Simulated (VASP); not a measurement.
# Nb3B5 (P-6m2) in VASP: single point with PBE

Aim: the single point of Nb3B5 with PBE.

All numbers are computed with VASP 6.6.1; they aren't measurements. Logs are shortened: lines on timing, memory, paths and dates and some standing lists are left out, and cuts for length are marked.

### 1 The cell of the first run

The structure is hexagonal, space group P-6m2 (No. 187). Conventional cell: a = 3.119 Å, b = 3.119 Å, c = 9.632 Å, α = 90.00°, β = 90.00°, γ = 120.00°. Nb (site symmetry 3m) has 9 B at 2.35 to 2.44 Å and 8 Nb at 3.03 to 3.30 Å within 3.4 Å. Nb (site symmetry -6m2) has 12 B at 2.44 to 2.47 Å and 8 Nb at 3.12 to 3.30 Å within 3.4 Å. B (site symmetry -6m2) has 6 Nb at 2.35 Å and 8 B at 3.12 to 3.17 Å within 3.2 Å. B (site symmetry 3m) has 3 B at 1.80 Å and 6 Nb at 2.44 Å within 2.5 Å. B (site symmetry 3m) has 3 B at 1.80 Å and 6 Nb at 2.41 to 2.47 Å within 2.5 Å.

### 2 Single point, PBE

File INCAR:

```
PREC = Accurate
ENCUT = 500
EDIFF = 1E-6
ISMEAR = 0
SIGMA = 0.1
LREAL = False
LASPH = True
NELM = 120
ALGO = Normal
ISIF = 2
LWAVE = False
LCHARG = False
GGA = PE
NBANDS = 37
GGA_COMPAT = False
```

File KPOINTS:

```
regular mesh
0
Gamma
  6 6 2
```

File POSCAR:

```
Nb3B5
1.0
    3.1187778404      0.0000000000      0.0000000000
   -1.5593889202      2.7009408386      0.0000000000
    0.0000000000      0.0000000000      9.6317456801
Nb B
3 5
Direct
    0.0000000000      0.0000000000      0.1573594148
    0.0000000000      0.0000000000      0.8426405852
    0.0000000000      0.0000000000      0.5000000000
    0.3333333333      0.6666666667      0.0000000000
    0.3333333333      0.6666666667      0.3290349830
    0.6666666667      0.3333333333      0.3242705884
    0.3333333333      0.6666666667      0.6709650170
    0.6666666667      0.3333333333      0.6757294116
```

Potentials or basis: VASP PAW PBE potentials, release 64 (Nb_sv, B).

Command:

```sh
$ cat potpaw_PBE.64/Nb_sv/POTCAR potpaw_PBE.64/B/POTCAR > POTCAR
$ mpirun -np 1 vasp_std > vasp.out
```

OUTCAR:

```text
PREC = Accurate
   ENCUT = 500
   EDIFF = 1E-6
   ISMEAR = 0
   LREAL = False
   LASPH = True
   NELM = 120
   ISIF = 2
   GGA = PE

 ion  position               nearest neighbor table
   1  0.000  0.000  0.157-   4 2.35   4 2.35   4 2.35   6 2.41   6 2.41   6 2.41   5 2.44   5 2.44
                             5 2.44   2 3.03
   2  0.000  0.000  0.843-   4 2.35   4 2.35   4 2.35   8 2.41   8 2.41   8 2.41   7 2.44   7 2.44
                             7 2.44   1 3.03
   3  0.000  0.000  0.500-   5 2.44   7 2.44   5 2.44   7 2.44   5 2.44   7 2.44   6 2.47   8 2.47
                             6 2.47   8 2.47   6 2.47   8 2.47
   4  0.333  0.667  0.000-   1 2.35   2 2.35   1 2.35   2 2.35   1 2.35   2 2.35
   5  0.333  0.667  0.329-   6 1.80   6 1.80   6 1.80   3 2.44   3 2.44   3 2.44   1 2.44   1 2.44
                             1 2.44
   6  0.667  0.333  0.324-   5 1.80   5 1.80   5 1.80   1 2.41   1 2.41   1 2.41   3 2.47   3 2.47
                             3 2.47
   7  0.333  0.667  0.671-   8 1.80   8 1.80   8 1.80   3 2.44   3 2.44   3 2.44   2 2.44   2 2.44
                             2 2.44
   8  0.667  0.333  0.676-   7 1.80   7 1.80   7 1.80   2 2.41   2 2.41   2 2.41   3 2.47   3 2.47
                             3 2.47

  LATTYP: Found a hexagonal cell.
 ALAT       =     3.1187778404
 C/A-ratio  =     3.0883077196

  Lattice vectors:

 A1 = (   3.1187778404,   0.0000000000,   0.0000000000)
 A2 = (  -1.5593889202,   2.7009408386,   0.0000000000)
 A3 = (   0.0000000000,   0.0000000000,   9.6317456801)

Analysis of symmetry for initial positions (statically):
=====================================================================
 Subroutine PRICEL returns:
 Original cell was already a primitive cell.

 Routine SETGRP: Setting up the symmetry group for a
 hexagonal supercell.

 Subroutine GETGRP returns: Found 12 space group operations
 (whereof 12 operations were pure point group operations)
 out of a pool of 24 trial point group operations.

The static configuration has the point symmetry D_3h.

Analysis of symmetry for dynamics (positions and initial velocities):
=====================================================================
 Subroutine PRICEL returns:
 Original cell was already a primitive cell.

 Routine SETGRP: Setting up the symmetry group for a
 hexagonal supercell.

 Subroutine GETGRP returns: Found 12 space group operations
 (whereof 12 operations were pure point group operations)
 out of a pool of 24 trial point group operations.

The dynamic configuration has the point symmetry D_3h.

 Subroutine INISYM returns: Found 12 space group operations
 (whereof 12 operations are pure point group operations),
 and found     1 'primitive' translations

----------------------------------------------------------------------------------------

                                     Primitive cell

  volume of cell :      81.1343

  direct lattice vectors                    reciprocal lattice vectors
     3.118777840  0.000000000  0.000000000     0.320638420  0.185120678  0.000000000
    -1.559388920  2.700940839  0.000000000     0.000000000  0.370241357  0.000000000
     0.000000000  0.000000000  9.631745680     0.000000000  0.000000000  0.103823339

  length of vectors
     3.118777840  3.118777840  9.631745680     0.370241357  0.370241357  0.103823339

  position of ions in fractional coordinates (direct lattice)
     0.000000000  0.000000000  0.157359415
     0.000000000  0.000000000  0.842640585
     0.000000000  0.000000000  0.500000000
     0.333333333  0.666666667  0.000000000
     0.333333333  0.666666667  0.329034983
     0.666666667  0.333333333  0.324270588
     0.333333333  0.666666667  0.670965017
     0.666666667  0.333333333  0.675729412

  ion indices of the primitive-cell ions
   primitive index   ion index
                 1           1
                 2           2
                 3           3
                 4           4
                 5           5
                 6           6
                 7           7
                 8           8

----------------------------------------------------------------------------------------

 KPOINTS: regular mesh

Automatic generation of k-mesh.
 Grid dimensions read from file:
 generate k-points for:    6    6    2

 Generating k-lattice:

  Cartesian coordinates                     Fractional coordinates (reciprocal lattice)
     0.053439737  0.030853446  0.000000000     0.166666667  0.000000000  0.000000000
     0.000000000  0.061706893  0.000000000     0.000000000  0.166666667  0.000000000
     0.000000000  0.000000000  0.051911670     0.000000000  0.000000000  0.500000000

  Length of vectors
     0.061706893  0.061706893  0.051911670

  Shift w.r.t. Gamma in fractional coordinates (k-lattice)
     0.000000000  0.000000000  0.000000000

 Subroutine IBZKPT returns following result:
 ===========================================

 Found     14 irreducible k-points:

 Following reciprocal coordinates:
            Coordinates               Weight
  0.000000  0.000000  0.000000      1.000000
  0.166667 -0.000000  0.000000      6.000000
  0.333333 -0.000000  0.000000      6.000000
  0.500000 -0.000000  0.000000      3.000000
  0.166667  0.166667  0.000000      6.000000
  0.333333  0.166667  0.000000     12.000000
  0.333333  0.333333  0.000000      2.000000
  0.000000  0.000000  0.500000      1.000000
  0.166667 -0.000000  0.500000      6.000000
  0.333333 -0.000000  0.500000      6.000000
  0.500000 -0.000000  0.500000      3.000000
  0.166667  0.166667  0.500000      6.000000
  0.333333  0.166667  0.500000     12.000000
  0.333333  0.333333  0.500000      2.000000
   k-points           NKPTS =     14   k-points in BZ     NKDIM =     14   number of bands    NBANDS=     37
   number of dos      NEDOS =    301   number of ions     NIONS =      8
   total plane-waves  NPLWV =  40320
   dimension x,y,z NGX =    24 NGY =   24 NGZ =   70
   dimension x,y,z NGXF=    48 NGYF=   48 NGZF=  140
   ions per type =               3   5
   NGX,Y,Z   is equivalent  to a cutoff of  12.79, 12.79, 12.08 a.u.
   NGXF,Y,Z  is equivalent  to a cutoff of  25.59, 25.59, 24.16 a.u.
 SYSTEM =  unknown system
   PREC   = accura    normal or accurate (medium, high low for compatibility)
   ISTART =      0    job   : 0-new  1-cont  2-samecut
   ICHARG =      2    charge: 1-file 2-atom 10-const
   ISPIN  =      1    spin polarized calculation?
   LNONCOLLINEAR =      F non collinear calculations
   LSORBIT =      F    spin-orbit coupling
   LASPH  =      T    aspherical Exc in radial PAW
   ENCUT  =  500.0 eV  36.75 Ry    6.06 a.u.   5.69  5.69 17.56*2*pi/ulx,y,z
   NELM   =    120;   NELMIN=  2; NELMDL= -5     # of ELM steps
   EDIFF  = 0.1E-05   stopping-criterion for ELM
   LREAL  =      F    real-space projection
   EDIFFG = 0.1E-04   stopping-criterion for IOM
   NSW    =      0    number of steps for IOM
   IBRION =     -1    ionic relax: 0-MD 1-quasi-New 2-CG
   NFREE  =      0    steps in history (QN), initial steepest desc. (CG)
   ISIF   =      2    stress and relaxation
   ISYM   =      2    0-nonsym 1-usesym 2-fastsym
   POTIM  = 0.5000    time-step for ionic-motion
   TEBEG  =    0.0;   TEEND  =   0.0 temperature during run
   PSTRESS=    0.0 pullay stress
   NELECT =      54.0000    total number of electrons
   NUPDOWN=      -1.0000    fix difference up-down
   EMIN   =  10.00;   EMAX   =-10.00  energy-range for DOS
   EFERMI =   0.00;   METHOD = LEGACY
   ISMEAR =     0;   SIGMA  =   0.10  broadening in eV -4-tet -1-fermi 0-gaus
   EFERMI_NEDOS =   21; number of points for ismear=-14 and -15
   IALGO  =     38    algorithm
   IMIX   =      4    mixing-type and parameters
     AMIX     =   0.40;   BMIX     =  1.00
     AMIX_MAG =   1.60;   BMIX_MAG =  1.00
  volume/ion in A,a.u.               =      10.14        68.44
  Fermi-wavevector in a.u.,A,eV,Ry     =   1.429348  2.701076 27.797180  2.043035
  Thomas-Fermi vector in A             =   2.549311
   LORBIT       =      0    0 simple, 1 ext, 2 COOP (PROOUT), +10 PAW based schemes
   GGA     = PE    functional components
   LHFCALC =     F    Hartree Fock is set to
   AEXX    =    0.0000 exact exchange contribution
   IVDW    =     0    specifies the selected vdW correction
   LEPSILON=     F    determine dielectric tensor
   LRPA    =     F    only Hartree local field effects (RPA)
 non-spin polarized calculation
 Gauss-broadening in eV      SIGMA  =   0.10
  energy-cutoff  :      500.00
  volume of cell :       81.13
 maximum number of plane-waves:      2076
 NGX is ok and might be reduce to    24
   NGX = 11   NGY = 11   NGZ = 35

 number of electron      53.9999999 magnetization

 Free energy of the ion-electron system (eV)
  ---------------------------------------------------
  ext. energy  EPLUGINS =         0.00000000
  ---------------------------------------------------
  free energy    TOTEN  =       -69.39595066 eV

  energy without entropy =      -69.38616403  energy(sigma->0) =      -69.39105734

 E-fermi :  11.1594     XC(G=0): -12.8139

 val. band max:       11.1565672425   @ k =   0.3333   0.3333   0.5000
 cond. band min:      11.1685921041   @ k =   0.1667   0.1667   0.5000
 fundamental gap:      0.0120248615
 Fermi energy:        11.1593777031

 k-point     1 :       0.0000    0.0000    0.0000
  band No.  band energies     occupation
      1     -44.4951      2.00000
      2     -43.6021      2.00000
      3     -43.5747      2.00000
      4     -20.7932      2.00000
      5     -20.2477      2.00000
      6     -20.2477      2.00000
[... 29 lines left out ...]
     36      13.4678      0.00000
     37      14.0980      0.00000

 k-point     2 :       0.1667   -0.0000    0.0000
  band No.  band energies     occupation
      1     -44.4750      2.00000
      2     -43.5818      2.00000
      3     -43.5547      2.00000
      4     -20.7574      2.00000
      5     -20.4240      2.00000
      6     -20.2873      2.00000
[... 29 lines left out ...]
     36      14.0795      0.00000
     37      15.8622      0.00000
[... 438 lines left out ...]
     36      16.0182      0.00000
     37      16.7628      0.00000

 k-point    14 :       0.3333    0.3333    0.5000
  band No.  band energies     occupation
      1     -44.4037      2.00000
      2     -43.5104      2.00000
      3     -43.4840      2.00000
      4     -20.7237      2.00000
      5     -20.7206      2.00000
      6     -20.6330      2.00000
[... 29 lines left out ...]
     36      16.9813      0.00000
     37      17.3385      0.00000

------------------------ aborting loop because EDIFF is reached ----------------------------------------

  FORCE on cell =-STRESS in cart. coord.  units (eV):
  Direction    XX          YY          ZZ          XY          YZ          ZX
  --------------------------------------------------------------------------------------
  -------------------------------------------------------------------------------------
  Total        0.0735009      0.0735009      0.3196948     -0.0000000     -0.0000000      0.0000000
  in kB        1.4514396      1.4514396      6.3130855     -0.0000000     -0.0000000      0.0000000
  external PRESSURE =       3.0719882 kB  Pullay stress =       0.0000000 kB

 VOLUME and BASIS-vectors are now :
 -----------------------------------------------------------------------------
  energy-cutoff  :      500.00
  volume of cell :       81.13
      direct lattice vectors                 reciprocal lattice vectors
     3.118777840  0.000000000  0.000000000     0.320638420  0.185120678  0.000000000
    -1.559388920  2.700940839  0.000000000     0.000000000  0.370241357  0.000000000
     0.000000000  0.000000000  9.631745680     0.000000000  0.000000000  0.103823339

 POSITION                                       TOTAL-FORCE (eV/Angst)
 -----------------------------------------------------------------------------------
      0.00000      0.00000      1.51565         0.000000      0.000000      0.058184
      0.00000      0.00000      8.11610         0.000000      0.000000     -0.058184
      0.00000      0.00000      4.81587        -0.000000      0.000000      0.000000
     -0.00000      1.80063      0.00000        -0.000000      0.000000      0.000000
     -0.00000      1.80063      3.16918        -0.000000      0.000000      0.053402
      1.55939      0.90031      3.12329        -0.000000     -0.000000     -0.012519
     -0.00000      1.80063      6.46256        -0.000000     -0.000000     -0.053402
      1.55939      0.90031      6.50845        -0.000000     -0.000000      0.012519
 -----------------------------------------------------------------------------------
    total drift:                                0.000000     -0.000000      0.000000

  FREE ENERGIE OF THE ION-ELECTRON SYSTEM (eV)
  ---------------------------------------------------
  free  energy   TOTEN  =       -69.3959506580 eV

  energy  without entropy=      -69.3861640259  energy(sigma->0) =      -69.39105734
```

Wall time 34 s (1 thread of Intel Xeon 8481C, shared host); peak memory 0.2 GiB.

Results:

```yaml
Free_energy: -69.3960 eV
Pressure: 0.3 GPa
Largest_force: 0.058 eV/Å
Band_gap_on_the_k_mesh: zero (bands 27 and 28 overlap by 0.36 eV)
```

Forces on the atoms (eV/Å):
```
Nb   0.000  0.000  0.058
Nb   0.000  0.000 -0.058
Nb   0.000  0.000  0.000
B    0.000  0.000  0.000
B    0.000  0.000  0.053
B    0.000  0.000 -0.013
B    0.000  0.000 -0.053
B    0.000  0.000  0.013
```

Stress tensor (GPa, compression positive):
```
0.15 0.00 0.00
0.00 0.15 0.00
0.00 0.00 0.63
```

Levels at points of the mesh, in eV from the Fermi level:
| k point | band 24 | band 25 | band 26 | band 27 | band 28 | band 29 | band 30 | band 31 |
| --- | --- | --- | --- | --- | --- | --- | --- | --- |
| (0.00, 0.00, 0.00) | -1.05 | -1.05 | -0.86 | -0.86 | 0.26 | 0.26 | 0.45 | 1.45 |
| (0.50, 0.00, 0.00) | -3.05 | -2.17 | -0.18 | -0.10 | 1.29 | 1.85 | 2.01 | 2.79 |
| (0.00, 0.00, 0.50) | -1.07 | -0.93 | -0.38 | -0.38 | 0.14 | 0.31 | 0.31 | 1.06 |
| (0.50, 0.00, 0.50) | -3.32 | -2.19 | -0.65 | -0.22 | 1.95 | 2.50 | 2.67 | 2.78 |

Caveat: the k points lie up to 0.39 Å⁻¹ apart.
